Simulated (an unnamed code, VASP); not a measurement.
## Two plane-wave programs on TiAl2

The input INCAR:

```
SYSTEM = TiAl2
ALGO = All
EDIFF = 1E-6
ENCUT = 550
GGA = PS
GGA_COMPAT = .False.
ISEARCH = 1
ISIF = 2
ISMEAR = 0
KPAR = 4
LASPH = .True.
LCHARG = .False.
LREAL = .False.
LWAVE = .False.
NBANDS = 27
NELM = 300
PREC = Accurate
SIGMA = 0.1
```

The input KPOINTS:

```
k-points
0
Gamma
  6 6 6
  0 0 0
```

Contents of POSCAR:

```
TiAl2
1.0
    1.9867915778     -5.9691929361      0.0021354797
    2.0411216255      5.9869778689      0.0550771964
    0.0582589234      0.0176473848      4.1238670175
Ti Al
2 4
Direct
    0.6530810729      0.3572978994      0.0026407882
    0.3501598926      0.6465156491      0.0070038384
    0.0092213345      0.0099272757      0.0186379063
    0.8202782781      0.1715917735      0.5079580568
    0.1578646697      0.8280382120      0.5059967050
    0.4933251039      0.4923950543      0.4865820119
```

Input for the unnamed code:

```yaml
crystal:
  lattice:
    - [1.9867915778, -5.9691929361, 0.0021354797]
    - [2.0411216255, 5.9869778689, 0.0550771964]
    - [0.0582589234, 0.0176473848, 4.1238670175]
  atoms:
    - { symbol: Ti, position: [0.6530810729, 0.3572978994, 0.0026407882] }
    - { symbol: Ti, position: [0.3501598926, 0.6465156491, 0.0070038384] }
    - { symbol: Al, position: [0.0092213345, 0.0099272757, 0.0186379063] }
    - { symbol: Al, position: [0.8202782781, 0.1715917735, 0.5079580568] }
    - { symbol: Al, position: [0.1578646697, 0.828038212, 0.505996705] }
    - { symbol: Al, position: [0.4933251039, 0.4923950543, 0.4865820119] }
basis:
  ecutwfc: 420
kpoints:
  mp_grid: { grid: [6, 6, 6] }
hamiltonian:
  xc: pbesol
scf:
  occupations: { method: gaussian, width: 0.1 }
output:
  forces: true
  stress: true
  eigenvalues: true
```

Change from the starting cell: kmesh displaced: [6, 6, 6] Gamma-centred.

Alike in both runs: task single point; functional PBEsol; k mesh 6 × 6 × 6; occupations gaussian, width 0.1 eV; no spin polarisation.

```csv
,VASP,unnamed code
version,VASP 6.6.1,unnamed code
potentials or method,"VASP PAW PBE potentials, release 64 (Ti_sv, Al)","scalar-relativistic, plane waves, PAW"
plane-wave cutoff (eV),550,420
valence electrons in the cell,36,36
```

```tsv
	VASP	unnamed code	unnamed code less VASP
gap on the k mesh at the Fermi level (eV)	none	none	-
pressure (GPa)	-4.9	-5.0	-0.10
traceless stress, the component that is largest in VASP (GPa)	3.85	3.84	-0.004
rms of the force components (eV/Å)	0.462	0.459	-0.0029
```

VASP's potentials were made for PBE, not for PBEsol. Atom by atom the forces differ by 0.003 eV/Å (rms over components). A gap of «none» marks a metal or a gap that the smearing closes.

How long it took:

|  | unnamed code | VASP |
| --- | --- | --- |
| wall time | 12 s | not given |
| run on | 1 thread | 4 cores (one MPI rank each) |
| processor | Intel Xeon 6975P-C (Granite Rapids) | Intel Xeon Platinum 8259CL (Skylake/Cascade Lake) |
| launch command | `dft run input.yaml --threads 1 --pin off --max-ram 2560MiB --backend cpu --events-out ev --progress --plain --runs-dir out` | `mpirun -np 4 vasp_std > vasp.out` |

Each run was timed once on a shared host, so it is rough. A time includes anything else that the run computed. The unnamed code was a development build. These times show the scale of the cost.
